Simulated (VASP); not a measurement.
Write the native input for VASP 6.6.1 that does the following.

- Task: single point
- Functional: PBE
- Potentials or basis: VASP PAW PBE potentials, release 64 (Sr_sv, Al, O)
- Cutoff: 600 eV
- k mesh: 5 × 5 × 5
- Occupations: gaussian, width 0.2 eV
- Spin: no spin polarisation
- Dipole correction: no
- Further INCAR settings: ALGO = Normal; EDIFF = 1e-06; NBANDS = 33

The structure of SrAl2O5 lies in POSCAR:

```
SrAl2O5
1.0
   -2.7898546257      2.7898546257      2.7358824311
    2.7898546257     -2.7898546257      2.7358824311
    2.7898546257      2.7898546257     -2.7358824311
Sr Al O
1 2 5
Direct
    0.5000000000      0.5000000000      0.0000000000
    0.5000000000      0.0000000000      0.5000000000
    0.0000000000      0.5000000000      0.5000000000
    0.5000000000      0.5000000000      0.5000000000
    0.0000000000      0.0000000000      0.5000000000
    0.5000000000      0.0000000000      0.0000000000
    0.0000000000      0.5000000000      0.0000000000
    0.0000000000      0.0000000000      0.0000000000
```

The cell was generated, and may not be a known phase.

One way to write it, as run:

INCAR

```
PREC = Accurate
ENCUT = 600
EDIFF = 1E-6
ISMEAR = 0
SIGMA = 0.2
LREAL = F
LASPH = T
NELM = 120
ALGO = Normal
ISIF = 2
LWAVE = F
LCHARG = F
GGA = PE
NBANDS = 33
GGA_COMPAT = F
```

KPOINTS

```
Automatic mesh
0
Gamma
  5 5 5
```

Potentials or basis: VASP PAW PBE potentials, release 64 (Sr_sv, Al, O).

The run is started by

```console
$ cat potpaw_PBE.64/Sr_sv/POTCAR potpaw_PBE.64/Al/POTCAR potpaw_PBE.64/O/POTCAR > POTCAR
$ mpirun -np 1 vasp_std > vasp.out
```

It gave:

```json
{
 "Pressure": "1.0 GPa",
 "Band gap on the k mesh": "zero (bands 23 and 24 overlap by 1.06 eV)"
}
```

It took 84 s on 1 thread of Intel Xeon 8481C, with other jobs on the host, peak memory 0.27 GiB.
